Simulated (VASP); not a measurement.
GaP2, 3 atoms in the cell. It takes space group P6/mmm (No. 191, hexagonal). The conventional cell has a = 4.124 Å, b = 4.124 Å, c = 3.524 Å, α = 90.00°, β = 90.00°, γ = 120.00°. Within 3.9 Å of Ga (site symmetry 6/mmm) lie 12 P at 2.96 Å and 2 Ga at 3.52 Å. P (site symmetry -6m2) has 3 P at 2.38 Å and 6 Ga at 2.96 Å within 3.1 Å. The cell was generated, and may not be a known phase.

| Property | Result |
| --- | --- |
| Program | VASP 6.6.1 |
| Task | single point |
| Functional | PBE |
| Potentials or basis | VASP PAW PBE potentials, release 64 (Ga_d, P) |
| Cutoff | 500 eV |
| k mesh | 6 × 6 × 6 |
| Occupations | gaussian, width 0.1 eV |
| Spin | no spin polarisation |
| Dipole correction | no |
| Further INCAR settings | ALGO = Normal; EDIFF = 1e-06; NBANDS = 18 |

Potentials or basis: VASP PAW PBE potentials, release 64 (Ga_d, P).

The run is started by

```console
$ cat potpaw_PBE.64/Ga_d/POTCAR potpaw_PBE.64/P/POTCAR > POTCAR
$ mpirun -np 1 vasp_std > vasp.out
```

Hardware: 1 thread of Intel Xeon 8481C, with other jobs on the host.

Problem. How long does it take, and how much memory?

Solution. Run time: 21 s on 1 thread of Intel Xeon 8481C (shared host), peak memory 0.17 GiB. Counts: scf iterations 12, k points 28.
